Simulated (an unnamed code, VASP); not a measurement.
Two plane-wave programs on V3TeO6

Contents of POSCAR:

```
V3TeO6
1.0
    5.2877877000      0.0000000000      0.0000000000
   -2.6438938500      4.5793608100      0.0000000000
   -2.6438938500      1.5264539400      4.7510292800
Te V O
1 3 6
Direct
    0.1480000000      0.8520000000      0.4440000000
    0.6480000000      0.3520000000      0.9440000000
    0.3520000000      0.6480000000      0.0560000000
    0.8520000000      0.1480000000      0.5560000000
    0.4440000000      0.2500000000      0.2500000000
    0.7500000000      0.9440000000      0.2500000000
    0.0560000000      0.5560000000      0.2500000000
    0.5560000000      0.7500000000      0.7500000000
    0.2500000000      0.0560000000      0.7500000000
    0.9440000000      0.4440000000      0.7500000000
```

File INCAR.step1:

```
SYSTEM = V3TeO6
ALGO = Normal ; EDIFF = 1E-4
ENCUT = 520 ; GGA = PE
ISMEAR = -1 ; LASPH = .True.
LCHARG = .False. ; LREAL = .False.
LWAVE = .True. ; NBANDS = 52
NELM = 100 ; PREC = Accurate
SIGMA = 0.1
```

INCAR.step2

```
SYSTEM = V3TeO6
ALGO = Normal ; EDIFF = 1E-6
ENCUT = 520 ; ISIF = 2
ISMEAR = -1 ; ISTART = 1
LASPH = .True. ; LCHARG = .False.
LMIXTAU = .True. ; LREAL = .False.
LWAVE = .False. ; METAGGA = R2SCAN
NBANDS = 52 ; NELM = 100
PREC = Accurate ; SIGMA = 0.1
```

KPOINTS

```
k-points
0
Gamma
  4 4 4
  0 0 0
```

Input for the unnamed code:

```yaml
crystal:
  lattice:
    - [5.2877877, 0.0, 0.0]
    - [-2.64389385, 4.57936081, 0.0]
    - [-2.64389385, 1.52645394, 4.75102928]
  atoms:
    - { symbol: Te, position: [0.148, 0.852, 0.444] }
    - { symbol: V, position: [0.648, 0.352, 0.944] }
    - { symbol: V, position: [0.352, 0.648, 0.056] }
    - { symbol: O, position: [0.444, 0.25, 0.25] }
    - { symbol: O, position: [0.75, 0.944, 0.25] }
    - { symbol: O, position: [0.056, 0.556, 0.25] }
    - { symbol: V, position: [0.852, 0.148, 0.556] }
    - { symbol: O, position: [0.556, 0.75, 0.75] }
    - { symbol: O, position: [0.25, 0.056, 0.75] }
    - { symbol: O, position: [0.944, 0.444, 0.75] }
  symmetry: { tolerance: 0.0003 }
kpoints:
  mp_grid: { grid: [4, 4, 4], shift: [0, 0, 0] }
magnetization:
  spin_polarized: false
scf:
  occupations: { method: fermi_dirac }
hamiltonian:
  pseudopotentials: { kind: paw }
  xc: r2scan
basis:
  ecutwfc: 500
output:
  forces: true
  stress: true
  eigenvalues: true
  write_density: true
  write_potential: true
  elf: true
  volumetric_format: npy
```

Alike in both runs: task single point; functional r2SCAN; k mesh 4 × 4 × 4; no spin polarisation.

|  | VASP | unnamed code |
| --- | --- | --- |
| version | VASP 6.6.1 | unnamed code |
| potentials or method | VASP PAW PBE potentials, release 64 (Te, V_sv, O), cutoff 520 eV | PAW plane waves |
| occupations | fermi-dirac, width 0.1 eV | fermi-dirac |
| valence electrons in the cell | 81 | 91 |

|  | VASP | unnamed code | unnamed code less VASP |
| --- | --- | --- | --- |
| gap on the k mesh at the Fermi level (eV) | none | none | - |
| pressure (GPa) | -9.1 | -9.4 | -0.37 |
| rms of the force components (eV/Å) | 0.632 | 0.650 | +0.0179 |

VASP's potentials were made for PBE, not for r2SCAN. A gap of «none» marks a metal or a gap that the smearing closes. VASP's potentials hold 81 valence electrons a cell and the unnamed code's 91, so a difference there can come from the potentials and not from the codes. The unnamed code's warnings: structure snapped to symmetry.

The k mesh is coarse, so the values compare programs but aren't converged. Neither program's run includes spin-orbit coupling.
